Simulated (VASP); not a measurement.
# Ni (Fm-3m) in VASP: a series of runs

Ni is run at these levels: PBE; tasks: single point.

All numbers are computed with VASP 6.6.1; they aren't measurements. Logs are shortened: lines on timing, memory, paths and dates and some standing lists are left out, and cuts for length are marked.

### Step 1. The cell of the first run

It takes space group Fm-3m (No. 225, cubic). The conventional cell has a = 3.514 Å, b = 3.514 Å, c = 3.514 Å, α = 90.00°, β = 90.00°, γ = 90.00°. Ni (site symmetry m-3m) has 12 Ni at 2.49 Å within 3.3 Å.

### Step 2. Single point, PBE

Input file INCAR:

```
SYSTEM = Ni
PREC = Accurate
ENCUT = 520
EDIFF = 1E-6
ISMEAR = 1
SIGMA = 1.0
LREAL = .False.
LASPH = .True.
NELM = 100
ALGO = Normal
ISIF = 2
LWAVE = .False.
LCHARG = .False.
GGA = PE
NBANDS = 11
```

Input file KPOINTS:

```
Automatic mesh
0
Gamma
  15 15 15
  0 0 0
```

Input file POSCAR:

```
Ni
1.0
    0.0000000000      1.7572466680      1.7572466680
    1.7572466680      0.0000000000      1.7572466680
    1.7572466680      1.7572466680      0.0000000000
Ni
1
Direct
    0.0000000000      0.0000000000      0.0000000000
```

Potentials or basis: VASP PAW PBE potentials, release 64 (Ni).

Launch:

```bash
cat potpaw_PBE.64/Ni/POTCAR > POTCAR
mpirun -np 1 vasp_std > vasp.out
```

OUTCAR:

```text
SYSTEM = Ni
   PREC = Accurate
   ENCUT = 520
   EDIFF = 1E-6
   ISMEAR = 1
   LREAL = .False.
   LASPH = .True.
   NELM = 100
   ISIF = 2
   GGA = PE

 ion  position               nearest neighbor table
   1  0.000  0.000  0.000-

  LATTYP: Found a face centered cubic cell.
 ALAT       =     3.5144933360

  Lattice vectors:

 A1 = (   0.0000000000,   1.7572466680,   1.7572466680)
 A2 = (   1.7572466680,   0.0000000000,   1.7572466680)
 A3 = (   1.7572466680,   1.7572466680,   0.0000000000)

Analysis of symmetry for initial positions (statically):
=====================================================================
 Subroutine PRICEL returns:
 Original cell was already a primitive cell.

 Routine SETGRP: Setting up the symmetry group for a
 face centered cubic supercell.

 Subroutine GETGRP returns: Found 48 space group operations
 (whereof 48 operations were pure point group operations)
 out of a pool of 48 trial point group operations.

The static configuration has the point symmetry O_h .

Analysis of symmetry for dynamics (positions and initial velocities):
=====================================================================
 Subroutine PRICEL returns:
 Original cell was already a primitive cell.

 Routine SETGRP: Setting up the symmetry group for a
 face centered cubic supercell.

 Subroutine GETGRP returns: Found 48 space group operations
 (whereof 48 operations were pure point group operations)
 out of a pool of 48 trial point group operations.

The dynamic configuration has the point symmetry O_h .

 Subroutine INISYM returns: Found 48 space group operations
 (whereof 48 operations are pure point group operations),
 and found     1 'primitive' translations

----------------------------------------------------------------------------------------

                                     Primitive cell

  volume of cell :      10.8525

  direct lattice vectors                    reciprocal lattice vectors
     0.000000000  1.757246668  1.757246668    -0.284536035  0.284536035  0.284536035
     1.757246668  0.000000000  1.757246668     0.284536035 -0.284536035  0.284536035
     1.757246668  1.757246668  0.000000000     0.284536035  0.284536035 -0.284536035

  length of vectors
     2.485122070  2.485122070  2.485122070     0.492830870  0.492830870  0.492830870

  position of ions in fractional coordinates (direct lattice)
     0.000000000  0.000000000  0.000000000

  ion indices of the primitive-cell ions
   primitive index   ion index
                 1           1

----------------------------------------------------------------------------------------

 KPOINTS: Automatic mesh

Automatic generation of k-mesh.
 Grid dimensions read from file:
 generate k-points for:   15   15   15

 Generating k-lattice:

  Cartesian coordinates                     Fractional coordinates (reciprocal lattice)
    -0.018969069  0.018969069  0.018969069     0.066666667  0.000000000  0.000000000
     0.018969069 -0.018969069  0.018969069     0.000000000  0.066666667  0.000000000
     0.018969069  0.018969069 -0.018969069     0.000000000  0.000000000  0.066666667

  Length of vectors
     0.032855391  0.032855391  0.032855391

  Shift w.r.t. Gamma in fractional coordinates (k-lattice)
     0.000000000  0.000000000  0.000000000

 Subroutine IBZKPT returns following result:
 ===========================================

 Found    120 irreducible k-points:

 Following reciprocal coordinates:
            Coordinates               Weight
  0.000000  0.000000  0.000000      1.000000
  0.066667  0.000000  0.000000      8.000000
  0.133333  0.000000  0.000000      8.000000
  0.200000  0.000000  0.000000      8.000000
  0.266667  0.000000  0.000000      8.000000
  0.333333  0.000000  0.000000      8.000000
[... 16 lines left out ...]
  0.133333  0.133333  0.000000      6.000000
  0.200000  0.133333  0.000000     24.000000
 [... further k-points ...]
   k-points           NKPTS =    120   k-points in BZ     NKDIM =    120   number of bands    NBANDS=     11
   number of dos      NEDOS =    301   number of ions     NIONS =      1
   total plane-waves  NPLWV =   5832
   dimension x,y,z NGX =    18 NGY =   18 NGZ =   18
   dimension x,y,z NGXF=    36 NGYF=   36 NGZF=   36
   ions per type =               1
   NGX,Y,Z   is equivalent  to a cutoff of  12.04, 12.04, 12.04 a.u.
   NGXF,Y,Z  is equivalent  to a cutoff of  24.08, 24.08, 24.08 a.u.
 SYSTEM =  Ni
   PREC   = accura    normal or accurate (medium, high low for compatibility)
   ISTART =      0    job   : 0-new  1-cont  2-samecut
   ICHARG =      2    charge: 1-file 2-atom 10-const
   ISPIN  =      1    spin polarized calculation?
   LNONCOLLINEAR =      F non collinear calculations
   LSORBIT =      F    spin-orbit coupling
   LASPH  =      T    aspherical Exc in radial PAW
   ENCUT  =  520.0 eV  38.22 Ry    6.18 a.u.   4.62  4.62  4.62*2*pi/ulx,y,z
   NELM   =    100;   NELMIN=  2; NELMDL= -5     # of ELM steps
   EDIFF  = 0.1E-05   stopping-criterion for ELM
   LREAL  =      F    real-space projection
   EDIFFG = 0.1E-04   stopping-criterion for IOM
   NSW    =      0    number of steps for IOM
   IBRION =     -1    ionic relax: 0-MD 1-quasi-New 2-CG
   NFREE  =      0    steps in history (QN), initial steepest desc. (CG)
   ISIF   =      2    stress and relaxation
   ISYM   =      2    0-nonsym 1-usesym 2-fastsym
   POTIM  = 0.5000    time-step for ionic-motion
   TEBEG  =    0.0;   TEEND  =   0.0 temperature during run
   PSTRESS=    0.0 pullay stress
   NELECT =      10.0000    total number of electrons
   NUPDOWN=      -1.0000    fix difference up-down
   EMIN   =  10.00;   EMAX   =-10.00  energy-range for DOS
   EFERMI =   0.00;   METHOD = LEGACY
   ISMEAR =     1;   SIGMA  =   1.00  broadening in eV -4-tet -1-fermi 0-gaus
   EFERMI_NEDOS =   21; number of points for ismear=-14 and -15
   IALGO  =     38    algorithm
   IMIX   =      4    mixing-type and parameters
     AMIX     =   0.40;   BMIX     =  1.00
     AMIX_MAG =   1.60;   BMIX_MAG =  1.00
  volume/ion in A,a.u.               =      10.85        73.24
  Fermi-wavevector in a.u.,A,eV,Ry     =   1.593060  3.010447 34.529407  2.537840
  Thomas-Fermi vector in A             =   2.691349
   LORBIT       =      0    0 simple, 1 ext, 2 COOP (PROOUT), +10 PAW based schemes
   GGA     = PE    functional components
   LHFCALC =     F    Hartree Fock is set to
   AEXX    =    0.0000 exact exchange contribution
   IVDW    =     0    specifies the selected vdW correction
   LEPSILON=     F    determine dielectric tensor
   LRPA    =     F    only Hartree local field effects (RPA)
 non-spin polarized calculation
 Methfessel and Paxton  Order N= 1 SIGMA  =   1.00
  energy-cutoff  :      520.00
  volume of cell :       10.85
 maximum number of plane-waves:       303
   NGX =  9   NGY =  9   NGZ =  9

 number of electron      10.0000013 magnetization

 Free energy of the ion-electron system (eV)
  ---------------------------------------------------
  ext. energy  EPLUGINS =         0.00000000
  ---------------------------------------------------
  free energy    TOTEN  =        -5.47940564 eV

  energy without entropy =       -5.41237684  energy(sigma->0) =       -5.45706270

 E-fermi :   9.3158     XC(G=0): -13.2716

 val. band max:        9.2939154619   @ k =  -0.4667   0.4000   0.0000
 cond. band min:       9.3369606196   @ k =  -0.3333   0.4667   0.1333
 fundamental gap:      0.0430451577
 Fermi energy:         9.3158430923

 k-point     1 :       0.0000    0.0000    0.0000
  band No.  band energies     occupation
      1       0.3659      2.00000
      2       7.3482      2.01773
      3       7.3482      2.01773
      4       7.3482      2.01773
      5       8.4422      2.01315
      6       8.4422      2.01315
      7      33.0796      0.00000
      8      37.0265      0.00000
      9      37.0265      0.00000
     10      37.0265      0.00000
     11      40.0348      0.00000

 k-point     2 :       0.0667    0.0000    0.0000
  band No.  band energies     occupation
      1       0.5402      2.00000
      2       7.3006      2.01522
      3       7.3876      2.02002
      4       7.3876      2.02002
      5       8.4254      2.01941
      6       8.4254      2.01941
      7      32.5035      0.00000
      8      35.1057      0.00000
      9      36.6384      0.00000
     10      36.6384      0.00000
     11      40.6157      0.00000

 k-point     3 :       0.1333    0.0000    0.0000
  band No.  band energies     occupation
      1       1.0522      2.00000
      2       7.1768      2.00995
      3       7.4819      2.02632
      4       7.4819      2.02632
      5       8.3982      2.02866
      6       8.3982      2.02866
      7      29.8509      0.00000
      8      34.0723      0.00000
      9      35.9396      0.00000
     10      35.9396      0.00000
     11      41.1085      0.00000

 k-point     4 :       0.2000    0.0000    0.0000
  band No.  band energies     occupation
      1       1.8638      2.00000
      2       7.0337      2.00579
      3       7.5558      2.03203
      4       7.5558      2.03203
      5       8.4324      2.01687
      6       8.4324      2.01687
      7      26.4453     -0.00000
      8      33.6160      0.00000
      9      35.3039      0.00000
     10      35.3039      0.00000
     11      41.1780      0.00000
[... 239 lines left out ...]
 k-point    22 :      -0.0667    0.0667    0.0000
  band No.  band energies     occupation
      1       0.8270      2.00000
      2       7.2153      2.01140
      3       7.4451      2.02373
      4       7.4617      2.02488
      5       8.3447      2.04373
      6       8.4621      2.00509
      7      31.5846      0.00000
      8      33.1578      0.00000
      9      35.7453      0.00000
     10      37.6818      0.00000
     11      40.1383      0.00000

 k-point    23 :       0.1333    0.1333    0.0000
  band No.  band energies     occupation
      1       1.2771      2.00000
      2       7.0216      2.00552
      3       7.6079      2.03640
      4       7.6079      2.03640
      5       8.1527      2.06964
      6       8.5587      1.95653
      7      31.7283      0.00000
      8      32.8643      0.00000
      9      32.8643      0.00000
     10      34.0142      0.00000
     11      40.7193      0.00000

 k-point    24 :       0.2000    0.1333    0.0000
  band No.  band energies     occupation
      1       1.8724      2.00000
      2       6.8602      2.00282
      3       7.6961      2.04431
      4       7.7338      2.04779
      5       8.0958      2.07091
      6       8.6231      1.91461
      7      29.1655     -0.00000
      8      31.7503      0.00000
      9      32.1348      0.00000
     10      34.4266      0.00000
     11      38.9778      0.00000

 [... further k-points ...]
[... 5 lines left out ...]
  --------------------------------------------------------------------------------------
  -------------------------------------------------------------------------------------
  Total       -0.0489158     -0.0489158     -0.0489158     -0.0000000      0.0000000      0.0000000
  in kB       -7.2215667     -7.2215667     -7.2215667     -0.0000000      0.0000000      0.0000000
  external PRESSURE =      -7.2215667 kB  Pullay stress =       0.0000000 kB

 VOLUME and BASIS-vectors are now :
 -----------------------------------------------------------------------------
  energy-cutoff  :      520.00
  volume of cell :       10.85
      direct lattice vectors                 reciprocal lattice vectors
     0.000000000  1.757246668  1.757246668    -0.284536035  0.284536035  0.284536035
     1.757246668  0.000000000  1.757246668     0.284536035 -0.284536035  0.284536035
     1.757246668  1.757246668  0.000000000     0.284536035  0.284536035 -0.284536035

 POSITION                                       TOTAL-FORCE (eV/Angst)
 -----------------------------------------------------------------------------------
      0.00000      0.00000      0.00000        -0.000000      0.000000      0.000000
 -----------------------------------------------------------------------------------
    total drift:                                0.000000     -0.000000     -0.000000

  FREE ENERGIE OF THE ION-ELECTRON SYSTEM (eV)
  ---------------------------------------------------
  free  energy   TOTEN  =        -5.4794056362 eV

  energy  without entropy=       -5.4123768397  energy(sigma->0) =       -5.45706270
```

Wall time 18 s (1 thread of AMD EPYC 7R13, shared host); peak memory 0.13 GiB.

What came out:

```
Free energy            : -5.4794 eV
Pressure               : -0.7 GPa
Band gap on the k mesh : zero (band 5 reaches 9.35 eV, above the bottom of band 6 at 8.40 eV)
```

Levels at points of the mesh, in eV from the Fermi level:
```
           k point  band 1  band 2  band 3  band 4  band 5  band 6  band 7  band 8  band 9  band 10
(0.00, 0.00, 0.00)   -8.95   -1.97   -1.97   -1.97   -0.87   -0.87   23.76   27.71   27.71    27.71
```

Caveat: the run has no spin polarisation. Spin polarisation is off, so any magnetic state and its effect on volume and gap are missing.

### Step 3. Single point, PBE

Input file INCAR:

```
SYSTEM = Ni
ALGO     = Normal         ! electronic algorithm
EDIFF    = 1E-7           ! SCF threshold, eV
ENCUT    = 520            ! plane-wave cutoff, eV
GGA      = PE             ! functional
ISIF     = 2              ! what is computed and relaxed
ISMEAR   = 1              ! smearing method
LASPH    = .TRUE.         ! aspherical terms in the spheres
LCHARG   = .TRUE.         ! write CHGCAR
LELF     = .TRUE.         ! ELF
LREAL    = .FALSE.        ! projectors in reciprocal space
LVHAR    = .TRUE.       
LWAVE    = .FALSE.        ! write WAVECAR
NBANDS   = 11             ! bands
NELM     = 100            ! most SCF steps
PREC     = Accurate       ! precision mode
SIGMA    = 0.01           ! smearing width, eV
```

Input file KPOINTS:

```
k-points
0
G
  15 15 15
  0 0 0
```

POSCAR is that of step 2.

Potentials or basis: VASP PAW PBE potentials, release 64 (Ni).

Launch:

```bash
cat potpaw_PBE.64/Ni/POTCAR > POTCAR
mpirun -np 1 vasp_std > vasp.out
```

Run time: 21 s. Hardware: 1 thread of AMD EPYC 7R13, shared host; peak memory 0.13 GiB.

The run converged. Its results:

- Free energy: -5.4158 eV
- Pressure: -0.8 GPa
- Band gap on the k mesh: zero (band 5 reaches 9.38 eV, above the bottom of band 6 at 8.43 eV)

Levels at points of the mesh, in eV from the Fermi level:
```csv
k point,band 2,band 3,band 4,band 5,band 6,band 7,band 8,band 9
"(0.00, 0.00, 0.00)",-1.84,-1.84,-1.84,-0.73,-0.73,23.87,27.82,27.82
```

Caveat: the run has no spin polarisation. Spin polarisation is off, so any magnetic state and its effect on volume and gap are missing.

### Step 4. Single point, PBE

Input file INCAR:

```
  PREC = Accurate
  ENCUT = 520
  EDIFF = 1E-6
  ISMEAR = 1
  SIGMA = 0.1
  LREAL = False
  LASPH = True
  NELM = 60
  ALGO = Normal
  ISIF = 2
  LWAVE = False
  LCHARG = False
  GGA = PE
  NBANDS = 11
```

Input file KPOINTS:

```
Automatic mesh
0
Gamma
  15 15 15
```

POSCAR is that of step 3.

Launch:

```bash
cat potpaw_PBE.64/Ni/POTCAR > POTCAR
mpirun -np 1 vasp_std > vasp.out
```

Wall time 17 s (1 thread of AMD EPYC 7R13, shared host); peak memory 0.13 GiB.

It converged, with:

- Free energy: -5.4158 eV
- Pressure: -0.7 GPa
- Band gap on the k mesh: zero (band 5 reaches 9.37 eV, above the bottom of band 6 at 8.43 eV)

Levels at points of the mesh, in eV from the Fermi level:
| k point | band 1 | band 2 | band 3 | band 4 | band 5 | band 6 | band 7 | band 8 | band 9 | band 10 |
| --- | --- | --- | --- | --- | --- | --- | --- | --- | --- | --- |
| (0.00, 0.00, 0.00) | -8.84 | -1.84 | -1.84 | -1.84 | -0.74 | -0.74 | 23.86 | 27.82 | 27.82 | 27.82 |

Caveat: the run has no spin polarisation. Spin polarisation is off, so any magnetic state and its effect on volume and gap are missing.

(Part 1 of 2 ends here.)
